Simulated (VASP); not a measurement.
# Al3GaAs4 (Pmm2) in VASP: settings compared

Al3GaAs4 is run at these levels: PBE, LDA; tasks: single point.

Everything below comes from runs of VASP 6.6.1. Logs are shortened: lines on timing, memory, paths and dates and some standing lists are left out, and cuts for length are marked.

## (1) The cell of the first run

It takes space group Pmm2 (No. 25, orthorhombic). Conventional cell: a = 4.055 Å, b = 8.110 Å, c = 5.729 Å, α = 90.00°, β = 90.00°, γ = 90.00°. Within 3.3 Å of Al (site symmetry mm2) lie 4 As at 2.48 Å. Al (site symmetry m) has 4 As at 2.48 Å within 3.3 Å. Ga (site symmetry mm2) has 4 As at 2.49 Å within 3.3 Å. As (site symmetry m) has 3 Al at 2.48 Å and 1 Ga at 2.49 Å within 3.3 Å. Within 3.3 Å of As (site symmetry mm2) lie 4 Al at 2.48 Å. As (site symmetry mm2) has 2 Al at 2.48 Å and 2 Ga at 2.49 Å within 3.3 Å.

## (2) Single point, PBE

The input, INCAR:

```
PREC = Accurate
ENCUT = 500
EDIFF = 1E-6
ISMEAR = 1
SIGMA = 0.02
LREAL = F
LASPH = T
NELM = 120
ALGO = Normal
ISIF = 2
LWAVE = F
LCHARG = T
GGA = PE
LELF = T
LVHAR = T
NBANDS = 31
GGA_COMPAT = F
```

The input, KPOINTS:

```
regular mesh
0
Gamma
  8 4 6
```

The input, POSCAR:

```
Al3GaAs4
1.0
    4.0552462000      0.0000000000      0.0000000000
    0.0000000000      8.1095034000      0.0000000000
    0.0000000000      0.0000000000      5.7294873000
Al Ga As
3 1 4
Direct
    0.0000000000      0.0000000000      0.0003480000
    0.5000000000      0.2497310000      0.5000120000
    0.5000000000      0.7502690000      0.5000120000
    0.0000000000      0.5000000000      0.9998420000
    0.0000000000      0.7507960000      0.7491330000
    0.5000000000      0.0000000000      0.2498820000
    0.0000000000      0.2492040000      0.7491330000
    0.5000000000      0.5000000000      0.2516390000
```

Potentials or basis: VASP PAW PBE potentials, release 64 (Al, Ga_d, As).

Run with:

```console
> cat potpaw_PBE.64/Al/POTCAR potpaw_PBE.64/Ga_d/POTCAR potpaw_PBE.64/As/POTCAR > POTCAR
> mpirun -np 1 vasp_std > vasp.out
```

OUTCAR:

```text
PREC = Accurate
   ENCUT = 500
   EDIFF = 1E-6
   ISMEAR = 1
   LREAL = F
   LASPH = T
   NELM = 120
   ISIF = 2
   GGA = PE

 ion  position               nearest neighbor table
   1  0.000  0.000  0.000-   6 2.48   6 2.48   7 2.48   5 2.48
   2  0.500  0.250  0.500-   8 2.48   7 2.48   7 2.48   6 2.48
   3  0.500  0.750  0.500-   8 2.48   5 2.48   5 2.48   6 2.48
   4  0.000  0.500  1.000-   8 2.49   8 2.49   5 2.49   7 2.49
   5  0.000  0.751  0.749-   3 2.48   3 2.48   1 2.48   4 2.49
   6  0.500  0.000  0.250-   2 2.48   3 2.48   1 2.48   1 2.48
   7  0.000  0.249  0.749-   2 2.48   2 2.48   1 2.48   4 2.49
   8  0.500  0.500  0.252-   2 2.48   3 2.48   4 2.49   4 2.49

  LATTYP: Found a simple orthorhombic cell.
 ALAT       =     4.0552462000
 B/A-ratio  =     1.4128580652
 C/A-ratio  =     1.9997561184

  Lattice vectors:

 A1 = (  -4.0552462000,   0.0000000000,   0.0000000000)
 A2 = (   0.0000000000,   0.0000000000,   5.7294873000)
 A3 = (   0.0000000000,   8.1095034000,   0.0000000000)

Analysis of symmetry for initial positions (statically):
=====================================================================
 Subroutine PRICEL returns:
 Original cell was already a primitive cell.

 Routine SETGRP: Setting up the symmetry group for a
 simple orthorhombic supercell.

 Subroutine GETGRP returns: Found  4 space group operations
 (whereof  4 operations were pure point group operations)
 out of a pool of  8 trial point group operations.

The static configuration has the point symmetry C_2v.

Analysis of symmetry for dynamics (positions and initial velocities):
=====================================================================
 Subroutine PRICEL returns:
 Original cell was already a primitive cell.

 Routine SETGRP: Setting up the symmetry group for a
 simple orthorhombic supercell.

 Subroutine GETGRP returns: Found  4 space group operations
 (whereof  4 operations were pure point group operations)
 out of a pool of  8 trial point group operations.

The dynamic configuration has the point symmetry C_2v.

 Subroutine INISYM returns: Found  4 space group operations
 (whereof  4 operations are pure point group operations),
 and found     1 'primitive' translations

----------------------------------------------------------------------------------------

                                     Primitive cell

  volume of cell :     188.4201

  direct lattice vectors                    reciprocal lattice vectors
     4.055246200  0.000000000  0.000000000     0.246594153  0.000000000  0.000000000
     0.000000000  8.109503400  0.000000000     0.000000000  0.123312113  0.000000000
     0.000000000  0.000000000  5.729487300     0.000000000  0.000000000  0.174535687

  length of vectors
     4.055246200  8.109503400  5.729487300     0.246594153  0.123312113  0.174535687

  position of ions in fractional coordinates (direct lattice)
     0.000000000  0.000000000  0.000348000
     0.500000000  0.249731000  0.500012000
     0.500000000  0.750269000  0.500012000
     0.000000000  0.500000000  0.999842000
     0.000000000  0.750796000  0.749133000
     0.500000000  0.000000000  0.249882000
     0.000000000  0.249204000  0.749133000
     0.500000000  0.500000000  0.251639000

  ion indices of the primitive-cell ions
   primitive index   ion index
                 1           1
                 2           2
                 3           3
                 4           4
                 5           5
                 6           6
                 7           7
                 8           8

----------------------------------------------------------------------------------------

 KPOINTS: regular mesh

Automatic generation of k-mesh.
 Grid dimensions read from file:
 generate k-points for:    8    4    6

 Generating k-lattice:

  Cartesian coordinates                     Fractional coordinates (reciprocal lattice)
     0.030824269  0.000000000  0.000000000     0.125000000  0.000000000  0.000000000
     0.000000000  0.030828028  0.000000000     0.000000000  0.250000000  0.000000000
     0.000000000  0.000000000  0.029089281     0.000000000  0.000000000  0.166666667

  Length of vectors
     0.030824269  0.030828028  0.029089281

  Shift w.r.t. Gamma in fractional coordinates (k-lattice)
     0.000000000  0.000000000  0.000000000

 Subroutine IBZKPT returns following result:
 ===========================================

 Found     60 irreducible k-points:

 Following reciprocal coordinates:
            Coordinates               Weight
  0.000000  0.000000  0.000000      1.000000
  0.125000  0.000000  0.000000      2.000000
  0.250000  0.000000  0.000000      2.000000
  0.375000  0.000000  0.000000      2.000000
  0.500000  0.000000  0.000000      1.000000
  0.000000  0.250000  0.000000      2.000000
[... 16 lines left out ...]
  0.250000  0.250000  0.166667      8.000000
  0.375000  0.250000  0.166667      8.000000
 [... further k-points ...]
   k-points           NKPTS =     60   k-points in BZ     NKDIM =     60   number of bands    NBANDS=     31
   number of dos      NEDOS =    301   number of ions     NIONS =      8
   total plane-waves  NPLWV =  75600
   dimension x,y,z NGX =    30 NGY =   60 NGZ =   42
   dimension x,y,z NGXF=    60 NGYF=  120 NGZF=   84
   ions per type =               3   1   4
   NGX,Y,Z   is equivalent  to a cutoff of  12.30, 12.30, 12.19 a.u.
   NGXF,Y,Z  is equivalent  to a cutoff of  24.60, 24.60, 24.37 a.u.
 SYSTEM =  unknown system
   PREC   = accura    normal or accurate (medium, high low for compatibility)
   ISTART =      0    job   : 0-new  1-cont  2-samecut
   ICHARG =      2    charge: 1-file 2-atom 10-const
   ISPIN  =      1    spin polarized calculation?
   LNONCOLLINEAR =      F non collinear calculations
   LSORBIT =      F    spin-orbit coupling
   LASPH  =      T    aspherical Exc in radial PAW
   ENCUT  =  500.0 eV  36.75 Ry    6.06 a.u.   7.39 14.79 10.45*2*pi/ulx,y,z
   NELM   =    120;   NELMIN=  2; NELMDL= -5     # of ELM steps
   EDIFF  = 0.1E-05   stopping-criterion for ELM
   LREAL  =      F    real-space projection
   EDIFFG = 0.1E-04   stopping-criterion for IOM
   NSW    =      0    number of steps for IOM
   IBRION =     -1    ionic relax: 0-MD 1-quasi-New 2-CG
   NFREE  =      0    steps in history (QN), initial steepest desc. (CG)
   ISIF   =      2    stress and relaxation
   ISYM   =      2    0-nonsym 1-usesym 2-fastsym
   POTIM  = 0.5000    time-step for ionic-motion
   TEBEG  =    0.0;   TEEND  =   0.0 temperature during run
   PSTRESS=    0.0 pullay stress
   NELECT =      42.0000    total number of electrons
   NUPDOWN=      -1.0000    fix difference up-down
   EMIN   =  10.00;   EMAX   =-10.00  energy-range for DOS
   EFERMI =   0.00;   METHOD = LEGACY
   ISMEAR =     1;   SIGMA  =   0.02  broadening in eV -4-tet -1-fermi 0-gaus
   EFERMI_NEDOS =   21; number of points for ismear=-14 and -15
   IALGO  =     38    algorithm
   IMIX   =      4    mixing-type and parameters
     AMIX     =   0.40;   BMIX     =  1.00
     AMIX_MAG =   1.60;   BMIX_MAG =  1.00
  volume/ion in A,a.u.               =      23.55       158.94
  Fermi-wavevector in a.u.,A,eV,Ry     =   0.992618  1.875776 13.405693  0.985291
  Thomas-Fermi vector in A             =   2.124443
   LORBIT       =      0    0 simple, 1 ext, 2 COOP (PROOUT), +10 PAW based schemes
   GGA     = PE    functional components
   LHFCALC =     F    Hartree Fock is set to
   AEXX    =    0.0000 exact exchange contribution
   IVDW    =     0    specifies the selected vdW correction
   LEPSILON=     F    determine dielectric tensor
   LRPA    =     F    only Hartree local field effects (RPA)
 non-spin polarized calculation
 Methfessel and Paxton  Order N= 1 SIGMA  =   0.02
  energy-cutoff  :      500.00
  volume of cell :      188.42
 maximum number of plane-waves:      4838
 NGX is ok and might be reduce to    30

 number of electron      42.0000027 magnetization

 Free energy of the ion-electron system (eV)
  ---------------------------------------------------
  ext. energy  EPLUGINS =         0.00000000
  ---------------------------------------------------
  free energy    TOTEN  =       -36.42273889 eV

  energy without entropy =      -36.42275945  energy(sigma->0) =      -36.42274575

 E-fermi :   3.5793     XC(G=0):  -9.0218

 val. band max:        3.5650678243   @ k =   0.0000   0.0000   0.0000
 cond. band min:       4.8679466433   @ k =   0.0000   0.0000   0.0000
 fundamental gap:      1.3028788190
 Fermi energy:         3.5793141305

 k-point     1 :       0.0000    0.0000    0.0000
  band No.  band energies     occupation
      1     -10.9144      2.00000
      2     -10.8935      2.00000
      3     -10.8670      2.00000
      4     -10.8271      2.00000
      5     -10.8187      2.00000
      6      -8.2921      2.00000
[... 23 lines left out ...]
     30       9.2013      0.00000
     31       9.2211      0.00000

 k-point     2 :       0.1250    0.0000    0.0000
  band No.  band energies     occupation
      1     -10.9126      2.00000
      2     -10.8930      2.00000
      3     -10.8699      2.00000
      4     -10.8262      2.00000
      5     -10.8201      2.00000
      6      -8.1897      2.00000
[... 23 lines left out ...]
     30       7.9029      0.00000
     31       8.1367      0.00000

 k-point     3 :       0.2500    0.0000    0.0000
  band No.  band energies     occupation
      1     -10.9112      2.00000
      2     -10.8918      2.00000
      3     -10.8737      2.00000
      4     -10.8240      2.00000
      5     -10.8233      2.00000
      6      -7.8954      2.00000
[... 23 lines left out ...]
     30       8.3917      0.00000
     31       9.0787      0.00000

 k-point     4 :       0.3750    0.0000    0.0000
  band No.  band energies     occupation
      1     -10.9148      2.00000
      2     -10.8906      2.00000
      3     -10.8729      2.00000
      4     -10.8265      2.00000
      5     -10.8212      2.00000
      6      -7.4545      2.00000
[... 23 lines left out ...]
     30       9.2705      0.00000
     31       9.8905      0.00000

 k-point     5 :       0.5000    0.0000    0.0000
  band No.  band energies     occupation
      1     -10.9174      2.00000
      2     -10.8901      2.00000
      3     -10.8715      2.00000
      4     -10.8278      2.00000
      5     -10.8199      2.00000
      6      -7.0018      2.00000
[... 23 lines left out ...]
     30       9.2811      0.00000
     31       9.3289      0.00000
[... 542 lines left out ...]
     30       8.4040      0.00000
     31       8.4065      0.00000

 k-point    22 :       0.1250    0.2500    0.1667
  band No.  band energies     occupation
      1     -10.9129      2.00000
      2     -10.8937      2.00000
      3     -10.8699      2.00000
      4     -10.8260      2.00000
      5     -10.8201      2.00000
      6      -8.0051      2.00000
[... 23 lines left out ...]
     30       8.2262      0.00000
     31       8.8085      0.00000

 k-point    23 :       0.2500    0.2500    0.1667
  band No.  band energies     occupation
      1     -10.9117      2.00000
      2     -10.8924      2.00000
      3     -10.8736      2.00000
      4     -10.8237      2.00000
      5     -10.8233      2.00000
      6      -7.7217      2.00000
[... 23 lines left out ...]
     30       9.0055      0.00000
     31       9.1490      0.00000

 k-point    24 :       0.3750    0.2500    0.1667
  band No.  band energies     occupation
      1     -10.9153      2.00000
      2     -10.8910      2.00000
      3     -10.8727      2.00000
      4     -10.8265      2.00000
      5     -10.8210      2.00000
      6      -7.3062      2.00000
[... 23 lines left out ...]
     30       9.1598      0.00000
     31       9.4494      0.00000

 [... further k-points ...]

------------------------ aborting loop because EDIFF is reached ----------------------------------------

  FORCE on cell =-STRESS in cart. coord.  units (eV):
  Direction    XX          YY          ZZ          XY          YZ          ZX
  --------------------------------------------------------------------------------------
  -------------------------------------------------------------------------------------
  Total        0.1780077      0.1780744      0.1899588      0.0000000      0.0000000      0.0000000
  in kB        1.5136386      1.5142056      1.6152615      0.0000000      0.0000000      0.0000000
  external PRESSURE =       1.5477019 kB  Pullay stress =       0.0000000 kB

 VOLUME and BASIS-vectors are now :
 -----------------------------------------------------------------------------
  energy-cutoff  :      500.00
  volume of cell :      188.42
      direct lattice vectors                 reciprocal lattice vectors
     4.055246200  0.000000000  0.000000000     0.246594153  0.000000000  0.000000000
     0.000000000  8.109503400  0.000000000     0.000000000  0.123312113  0.000000000
     0.000000000  0.000000000  5.729487300     0.000000000  0.000000000  0.174535687

 POSITION                                       TOTAL-FORCE (eV/Angst)
 -----------------------------------------------------------------------------------
      0.00000      0.00000      0.00199         0.000000      0.000000     -0.000431
      2.02762      2.02519      2.86481         0.000000      0.000845     -0.000396
      2.02762      6.08431      2.86481         0.000000     -0.000845     -0.000396
      0.00000      4.05475      5.72858         0.000000      0.000000      0.000036
      0.00000      6.08858      4.29215         0.000000      0.001294     -0.002018
      2.02762      0.00000      1.43170         0.000000      0.000000      0.000274
      0.00000      2.02092      4.29215         0.000000     -0.001294     -0.002018
      2.02762      4.05475      1.44176         0.000000      0.000000      0.004950
 -----------------------------------------------------------------------------------
    total drift:                               -0.000000      0.000000      0.000041

  FREE ENERGIE OF THE ION-ELECTRON SYSTEM (eV)
  ---------------------------------------------------
  free  energy   TOTEN  =       -36.4227388930 eV

  energy  without entropy=      -36.4227594521  energy(sigma->0) =      -36.42274575
```

It took 6 min on 1 thread of Oxide Virtual Turin-like, shared host; peak memory 0.43 GiB.

What came out:

```yaml
Free_energy: -36.4227 eV
Pressure: 0.2 GPa
Largest_force: 0.005 eV/Å
Band_gap_on_the_k_mesh: 1.30 eV
```

Forces in eV/Å, atoms in the order of the input:
```
Al   0.000  0.000  0.000
Al   0.000  0.001  0.000
Al   0.000 -0.001  0.000
Ga   0.000  0.000  0.000
As   0.000  0.001 -0.002
As   0.000  0.000  0.000
As   0.000 -0.001 -0.002
As   0.000  0.000  0.005
```

A k mesh can miss the band edges.

## (3) Single point, LDA

The input, INCAR:

```
SYSTEM = Al3GaAs4
  PREC = Accurate
  ENCUT = 500
  EDIFF = 1E-6
  ISMEAR = 0
  SIGMA = 0.02
  LREAL = .False.
  LASPH = .True.
  NELM = 120
  ALGO = Normal
  ISIF = 2
  LWAVE = .False.
  LCHARG = .False.
  GGA = CA
  NBANDS = 31
  GGA_COMPAT = .False.
```

The input, KPOINTS:

```
regular mesh
0
Gamma
  8 4 6
  0 0 0
```

POSCAR is that of step 2.

Potentials or basis: VASP PAW LDA potentials, release 64 (Al, Ga_d, As).

Run with:

```console
> cat potpaw_LDA.64/Al/POTCAR potpaw_LDA.64/Ga_d/POTCAR potpaw_LDA.64/As/POTCAR > POTCAR
> mpirun -np 1 vasp_std > vasp.out
```

Wall time 5.3 min (1 thread of Oxide Virtual Turin-like, shared host); peak memory 0.39 GiB.

It converged, with:

```yaml
Free_energy: -41.0467 eV
Pressure: -3.6 GPa
Largest_force: 0.109 eV/Å
Band_gap_on_the_k_mesh: 1.14 eV
```

Forces on the atoms (eV/Å):
```
Al   0.000  0.000  0.006
Al   0.000  0.005  0.000
Al   0.000 -0.005  0.000
Ga   0.000  0.000 -0.003
As   0.000 -0.079  0.051
As   0.000  0.000  0.003
As   0.000  0.079  0.051
As   0.000  0.000 -0.109
```

Levels at points of the mesh, in eV from the valence-band top:
```csv
k point,band 18,band 19,band 20,band 21,band 22,band 23,band 24,band 25
"(0.00, 0.00, 0.00)",-0.94,-0.02,0.00,0.00,1.14,1.41,2.06,3.05
"(0.50, 0.00, 0.00)",-2.20,-2.20,-0.96,-0.93,1.40,1.41,1.69,2.27
"(0.00, 0.50, 0.00)",-1.13,-1.05,-0.27,-0.12,2.05,2.07,2.68,3.00
"(0.50, 0.50, 0.00)",-2.07,-2.06,-2.06,-2.05,2.53,2.63,2.77,2.79
"(0.00, 0.00, 0.50)",-0.90,-0.88,-0.85,-0.83,1.25,1.84,2.31,2.43
"(0.50, 0.00, 0.50)",-0.90,-0.89,-0.85,-0.84,1.33,1.84,4.27,4.31
"(0.00, 0.50, 0.50)",-1.19,-1.19,-1.17,-1.02,2.19,2.73,2.79,2.82
"(0.50, 0.50, 0.50)",-1.61,-1.59,-1.55,-1.54,2.91,3.40,3.44,3.61
```

Caveat: the cell stands under tension.

(Part 1 of 2 ends here.)
